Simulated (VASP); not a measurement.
# Si5N (P4/mmm) in VASP: a series of runs

Runs on Si5N. Level: PBE. Tasks: single point.

Program: VASP 6.6.1. These are calculated values, not measurements. Logs are shortened: lines on timing, memory, paths and dates and some standing lists are left out, and cuts for length are marked.

## (1) The cell of the first run

It takes space group P4/mmm (No. 123, tetragonal). Conventional cell: a = 5.118 Å, b = 5.118 Å, c = 3.324 Å, α = 90.00°, β = 90.00°, γ = 90.00°. Within 3.1 Å of Si (site symmetry m2m) lie 2 N at 2.38 Å and 6 Si at 2.42 to 2.70 Å. Si (site symmetry 4/mmm) has 10 Si at 2.53 to 3.32 Å within 3.4 Å. N (site symmetry 4/mmm) has 8 Si at 2.38 Å within 3.1 Å.

The cell was generated, and may not be a known phase.

## (2) Single point, PBE

The input, INCAR:

```
SYSTEM = Si5N
PREC = Accurate
ENCUT = 600
EDIFF = 1E-6
ISMEAR = 0
SIGMA = 0.2
LREAL = .FALSE.
LASPH = .TRUE.
NELM = 120
ALGO = Normal
ISIF = 2
LWAVE = .FALSE.
LCHARG = .FALSE.
GGA = PE
NBANDS = 22
GGA_COMPAT = .FALSE.
```

The input, KPOINTS:

```
Automatic mesh
0
G
  4 4 3
  0 0 0
```

The input, POSCAR:

```
Si5N
1.0
    5.1182508737      0.0000000000      0.0000000000
    0.0000000000      5.1182508737      0.0000000000
    0.0000000000      0.0000000000      3.3238851413
Si N
5 1
Direct
    0.2359766163      0.2359766163      0.5000000000
    0.7640233837      0.7640233837      0.5000000000
    0.7640233837      0.2359766163      0.5000000000
    0.2359766163      0.7640233837      0.5000000000
    0.5000000000      0.5000000000      0.0000000000
    0.0000000000      0.0000000000      0.0000000000
```

Potentials or basis: VASP PAW PBE potentials, release 64 (Si, N).

Launch:

```
$ cat potpaw_PBE.64/Si/POTCAR potpaw_PBE.64/N/POTCAR > POTCAR
$ mpirun -np 1 vasp_std > vasp.out
```

OUTCAR:

```text
SYSTEM = Si5N
   PREC = Accurate
   ENCUT = 600
   EDIFF = 1E-6
   ISMEAR = 0
   LREAL = .FALSE.
   LASPH = .TRUE.
   NELM = 120
   ISIF = 2
   GGA = PE

 ion  position               nearest neighbor table
   1  0.236  0.236  0.500-   6 2.38   6 2.38   3 2.42   4 2.42   5 2.53   5 2.53   3 2.70   4 2.70

   2  0.764  0.764  0.500-   6 2.38   6 2.38   3 2.42   4 2.42   5 2.53   5 2.53   3 2.70   4 2.70

   3  0.764  0.236  0.500-   6 2.38   6 2.38   1 2.42   2 2.42   5 2.53   5 2.53   2 2.70   1 2.70

   4  0.236  0.764  0.500-   6 2.38   6 2.38   1 2.42   2 2.42   5 2.53   5 2.53   2 2.70   1 2.70

   5  0.500  0.500  0.000-   1 2.53   2 2.53   3 2.53   4 2.53   1 2.53   2 2.53   3 2.53   4 2.53

   6  0.000  0.000  0.000-   1 2.38   2 2.38   3 2.38   4 2.38   1 2.38   2 2.38   3 2.38   4 2.38

  LATTYP: Found a simple tetragonal cell.
 ALAT       =     5.1182508737
 C/A-ratio  =     0.6494181749

  Lattice vectors:

 A1 = (   5.1182508737,   0.0000000000,   0.0000000000)
 A2 = (   0.0000000000,   5.1182508737,   0.0000000000)
 A3 = (   0.0000000000,   0.0000000000,   3.3238851413)

Analysis of symmetry for initial positions (statically):
=====================================================================
 Subroutine PRICEL returns:
 Original cell was already a primitive cell.

 Routine SETGRP: Setting up the symmetry group for a
 simple tetragonal supercell.

 Subroutine GETGRP returns: Found 16 space group operations
 (whereof 16 operations were pure point group operations)
 out of a pool of 16 trial point group operations.

The static configuration has the point symmetry D_4h.

Analysis of symmetry for dynamics (positions and initial velocities):
=====================================================================
 Subroutine PRICEL returns:
 Original cell was already a primitive cell.

 Routine SETGRP: Setting up the symmetry group for a
 simple tetragonal supercell.

 Subroutine GETGRP returns: Found 16 space group operations
 (whereof 16 operations were pure point group operations)
 out of a pool of 16 trial point group operations.

The dynamic configuration has the point symmetry D_4h.

 Subroutine INISYM returns: Found 16 space group operations
 (whereof 16 operations are pure point group operations),
 and found     1 'primitive' translations

----------------------------------------------------------------------------------------

                                     Primitive cell

  volume of cell :      87.0741

  direct lattice vectors                    reciprocal lattice vectors
     5.118250874  0.000000000  0.000000000     0.195379247  0.000000000  0.000000000
     0.000000000  5.118250874  0.000000000     0.000000000  0.195379247  0.000000000
     0.000000000  0.000000000  3.323885141     0.000000000  0.000000000  0.300852754

  length of vectors
     5.118250874  5.118250874  3.323885141     0.195379247  0.195379247  0.300852754

  position of ions in fractional coordinates (direct lattice)
     0.235976616  0.235976616  0.500000000
     0.764023384  0.764023384  0.500000000
     0.764023384  0.235976616  0.500000000
     0.235976616  0.764023384  0.500000000
     0.500000000  0.500000000  0.000000000
     0.000000000  0.000000000  0.000000000

  ion indices of the primitive-cell ions
   primitive index   ion index
                 1           1
                 2           2
                 3           3
                 4           4
                 5           5
                 6           6

----------------------------------------------------------------------------------------

 KPOINTS: Automatic mesh

Automatic generation of k-mesh.
 Grid dimensions read from file:
 generate k-points for:    4    4    3

 Generating k-lattice:

  Cartesian coordinates                     Fractional coordinates (reciprocal lattice)
     0.048844812  0.000000000  0.000000000     0.250000000  0.000000000  0.000000000
     0.000000000  0.048844812  0.000000000     0.000000000  0.250000000  0.000000000
     0.000000000  0.000000000  0.100284251     0.000000000  0.000000000  0.333333333

  Length of vectors
     0.048844812  0.048844812  0.100284251

  Shift w.r.t. Gamma in fractional coordinates (k-lattice)
     0.000000000  0.000000000  0.000000000

 Subroutine IBZKPT returns following result:
 ===========================================

 Found     12 irreducible k-points:

 Following reciprocal coordinates:
            Coordinates               Weight
  0.000000  0.000000  0.000000      1.000000
  0.250000  0.000000  0.000000      4.000000
  0.500000  0.000000  0.000000      2.000000
  0.250000  0.250000  0.000000      4.000000
  0.500000  0.250000  0.000000      4.000000
  0.500000  0.500000  0.000000      1.000000
  0.000000  0.000000  0.333333      2.000000
  0.250000  0.000000  0.333333      8.000000
  0.500000  0.000000  0.333333      4.000000
  0.250000  0.250000  0.333333      8.000000
  0.500000  0.250000  0.333333      8.000000
  0.500000  0.500000  0.333333      2.000000
   k-points           NKPTS =     12   k-points in BZ     NKDIM =     12   number of bands    NBANDS=     22
   number of dos      NEDOS =    301   number of ions     NIONS =      6
   total plane-waves  NPLWV =  49392
   dimension x,y,z NGX =    42 NGY =   42 NGZ =   28
   dimension x,y,z NGXF=    84 NGYF=   84 NGZF=   56
   ions per type =               5   1
   NGX,Y,Z   is equivalent  to a cutoff of  13.64, 13.64, 14.00 a.u.
   NGXF,Y,Z  is equivalent  to a cutoff of  27.28, 27.28, 28.01 a.u.
 SYSTEM =  Si5N
   PREC   = accura    normal or accurate (medium, high low for compatibility)
   ISTART =      0    job   : 0-new  1-cont  2-samecut
   ICHARG =      2    charge: 1-file 2-atom 10-const
   ISPIN  =      1    spin polarized calculation?
   LNONCOLLINEAR =      F non collinear calculations
   LSORBIT =      F    spin-orbit coupling
   LASPH  =      T    aspherical Exc in radial PAW
   ENCUT  =  600.0 eV  44.10 Ry    6.64 a.u.  10.22 10.22  6.64*2*pi/ulx,y,z
   NELM   =    120;   NELMIN=  2; NELMDL= -5     # of ELM steps
   EDIFF  = 0.1E-05   stopping-criterion for ELM
   LREAL  =      F    real-space projection
[... 7 lines left out ...]
   TEBEG  =    0.0;   TEEND  =   0.0 temperature during run
   PSTRESS=    0.0 pullay stress
   NELECT =      25.0000    total number of electrons
   NUPDOWN=      -1.0000    fix difference up-down
   EMIN   =  10.00;   EMAX   =-10.00  energy-range for DOS
   EFERMI =   0.00;   METHOD = LEGACY
   ISMEAR =     0;   SIGMA  =   0.20  broadening in eV -4-tet -1-fermi 0-gaus
   EFERMI_NEDOS =   21; number of points for ismear=-14 and -15
   IALGO  =     38    algorithm
   IMIX   =      4    mixing-type and parameters
     AMIX     =   0.40;   BMIX     =  1.00
     AMIX_MAG =   1.60;   BMIX_MAG =  1.00
  volume/ion in A,a.u.               =      14.51        97.93
  Fermi-wavevector in a.u.,A,eV,Ry     =   1.080003  2.040910 15.869935  1.166407
  Thomas-Fermi vector in A             =   2.215983
   LORBIT       =      0    0 simple, 1 ext, 2 COOP (PROOUT), +10 PAW based schemes
   GGA     = PE    functional components
   LHFCALC =     F    Hartree Fock is set to
   AEXX    =    0.0000 exact exchange contribution
   IVDW    =     0    specifies the selected vdW correction
   LEPSILON=     F    determine dielectric tensor
   LRPA    =     F    only Hartree local field effects (RPA)
 non-spin polarized calculation
 Gauss-broadening in eV      SIGMA  =   0.20
  energy-cutoff  :      600.00
  volume of cell :       87.07
 maximum number of plane-waves:      2929
 NGX is ok and might be reduce to    42

 number of electron      24.9999998 magnetization

 Free energy of the ion-electron system (eV)
  ---------------------------------------------------
  ext. energy  EPLUGINS =         0.00000000
  ---------------------------------------------------
  free energy    TOTEN  =       -30.98336096 eV

  energy without entropy =      -30.94756886  energy(sigma->0) =      -30.96546491

 E-fermi :   8.3668     XC(G=0): -10.7238

 val. band max:        8.2957386742   @ k =   0.5000   0.5000   0.0000
 cond. band min:       8.4263536610   @ k =   0.2500   0.0000   0.3333
 fundamental gap:      0.1306149868
 Fermi energy:         8.3667526243

 k-point     1 :       0.0000    0.0000    0.0000
  band No.  band energies     occupation
      1      -7.6076      2.00000
      2      -3.7798      2.00000
      3      -0.5354      2.00000
      4      -0.5354      2.00000
      5       2.6407      2.00000
      6       2.7735      2.00000
[... 14 lines left out ...]
     21      15.1484      0.00000
     22      15.4913      0.00000

 k-point     2 :       0.2500    0.0000    0.0000
  band No.  band energies     occupation
      1      -7.5047      2.00000
      2      -4.0611      2.00000
      3      -0.6150      2.00000
      4      -0.2166      2.00000
      5       1.8791      2.00000
      6       2.3542      2.00000
[... 14 lines left out ...]
     21      14.5513      0.00000
     22      14.7835      0.00000

 k-point     3 :       0.5000    0.0000    0.0000
  band No.  band energies     occupation
      1      -7.3880      2.00000
      2      -4.3518      2.00000
      3      -0.5558      2.00000
      4       0.5213      2.00000
      5       1.0394      2.00000
      6       1.2741      2.00000
[... 14 lines left out ...]
     21      13.8790      0.00000
     22      13.9193      0.00000

 k-point     4 :       0.2500    0.2500    0.0000
  band No.  band energies     occupation
      1      -7.4224      2.00000
      2      -4.0562      2.00000
      3      -1.3949      2.00000
      4       0.0036      2.00000
      5       1.0821      2.00000
      6       3.9646      2.00000
[... 14 lines left out ...]
     21      13.6407      0.00000
     22      14.8709      0.00000

 k-point     5 :       0.5000    0.2500    0.0000
  band No.  band energies     occupation
      1      -7.3325      2.00000
      2      -4.0962      2.00000
      3      -1.4342      2.00000
      4      -0.9088      2.00000
      5       1.5894      2.00000
      6       3.5399      2.00000
[... 14 lines left out ...]
     21      13.9469      0.00000
     22      14.8567      0.00000

 k-point     6 :       0.5000    0.5000    0.0000
  band No.  band energies     occupation
      1      -7.2738      2.00000
      2      -3.6985      2.00000
      3      -1.9271      2.00000
      4      -1.9271      2.00000
      5       2.3019      2.00000
      6       4.4877      2.00000
[... 14 lines left out ...]
     21      14.0915      0.00000
     22      15.0574      0.00000

 k-point     7 :       0.0000    0.0000    0.3333
  band No.  band energies     occupation
      1      -6.6175      2.00000
      2      -3.2255      2.00000
      3      -0.4764      2.00000
      4       0.7924      2.00000
      5       0.7924      2.00000
      6       2.3467      2.00000
[... 14 lines left out ...]
     21      15.5339      0.00000
     22      16.0830      0.00000

 k-point     8 :       0.2500    0.0000    0.3333
  band No.  band energies     occupation
      1      -6.5532      2.00000
      2      -3.1300      2.00000
      3      -1.1809      2.00000
      4       1.1086      2.00000
      5       1.1364      2.00000
      6       2.0933      2.00000
[... 14 lines left out ...]
     21      15.2804      0.00000
     22      15.5785      0.00000

 k-point     9 :       0.5000    0.0000    0.3333
  band No.  band energies     occupation
      1      -6.4849      2.00000
      2      -2.9912      2.00000
      3      -1.7482      2.00000
      4       1.4115      2.00000
      5       1.8379      2.00000
      6       2.2724      2.00000
[... 14 lines left out ...]
     21      14.3017      0.00000
     22      14.9274      0.00000

 k-point    10 :       0.2500    0.2500    0.3333
  band No.  band energies     occupation
      1      -6.5029      2.00000
      2      -2.9732      2.00000
      3      -1.1558      2.00000
      4      -0.1438      2.00000
      5       1.7027      2.00000
      6       1.8241      2.00000
[... 14 lines left out ...]
     21      14.7376      0.00000
     22      15.1524      0.00000

 k-point    11 :       0.5000    0.2500    0.3333
  band No.  band energies     occupation
      1      -6.4504      2.00000
      2      -2.7271      2.00000
      3      -1.5525      2.00000
      4       0.3086      2.00000
      5       0.3294      2.00000
      6       1.7565      2.00000
[... 14 lines left out ...]
     21      14.2198      0.00000
     22      15.2759      0.00000

 k-point    12 :       0.5000    0.5000    0.3333
  band No.  band energies     occupation
      1      -6.4149      2.00000
      2      -2.3009      2.00000
      3      -1.0799      2.00000
      4      -0.6975      2.00000
      5      -0.6975      2.00000
      6       2.0624      2.00000
[... 14 lines left out ...]
     21      14.1584      0.00000
     22      15.9478      0.00000

------------------------ aborting loop because EDIFF is reached ----------------------------------------

  FORCE on cell =-STRESS in cart. coord.  units (eV):
  Direction    XX          YY          ZZ          XY          YZ          ZX
  --------------------------------------------------------------------------------------
  -------------------------------------------------------------------------------------
  Total       -0.1804449     -0.1804449      0.1130056      0.0000000      0.0000000     -0.0000000
  in kB       -3.3202142     -3.3202142      2.0793198      0.0000000      0.0000000     -0.0000000
  external PRESSURE =      -1.5203695 kB  Pullay stress =       0.0000000 kB

 VOLUME and BASIS-vectors are now :
 -----------------------------------------------------------------------------
  energy-cutoff  :      600.00
  volume of cell :       87.07
      direct lattice vectors                 reciprocal lattice vectors
     5.118250874  0.000000000  0.000000000     0.195379247  0.000000000  0.000000000
     0.000000000  5.118250874  0.000000000     0.000000000  0.195379247  0.000000000
     0.000000000  0.000000000  3.323885141     0.000000000  0.000000000  0.300852754

 POSITION                                       TOTAL-FORCE (eV/Angst)
 -----------------------------------------------------------------------------------
      1.20779      1.20779      1.66194        -0.049084     -0.049084      0.000000
      3.91046      3.91046      1.66194         0.049084      0.049084     -0.000000
      3.91046      1.20779      1.66194         0.049084     -0.049084     -0.000000
      1.20779      3.91046      1.66194        -0.049084      0.049084      0.000000
      2.55913      2.55913      0.00000         0.000000      0.000000     -0.000000
      0.00000      0.00000      0.00000         0.000000      0.000000     -0.000000
 -----------------------------------------------------------------------------------
    total drift:                               -0.000000     -0.000000      0.000000

  FREE ENERGIE OF THE ION-ELECTRON SYSTEM (eV)
  ---------------------------------------------------
  free  energy   TOTEN  =       -30.9833609643 eV

  energy  without entropy=      -30.9475688568  energy(sigma->0) =      -30.96546491
```

Wall time 42 s (1 thread of Intel Xeon (Emerald Rapids), shared host); peak memory 0.21 GiB.

Results:

* Free energy: -30.9834 eV
* Pressure: -0.2 GPa
* Largest force: 0.069 eV/Å
* Band gap on the k mesh: zero (an odd number of electrons rules out a gap without spin polarisation)

Forces on the atoms (eV/Å):
```
Si  -0.049 -0.049  0.000
Si   0.049  0.049  0.000
Si   0.049 -0.049  0.000
Si  -0.049  0.049  0.000
Si   0.000  0.000  0.000
N    0.000  0.000  0.000
```

Caveat: the k points lie up to 0.63 Å⁻¹ apart, too coarse for converged energies and pressures of a metal; an odd number of electrons without spin polarisation forces a metal; a magnetic or distorted state may lie lower.

(Continued in part 2 of 2.)

The gap in the log of VASP goes by the Fermi energy; the results here count the filled bands.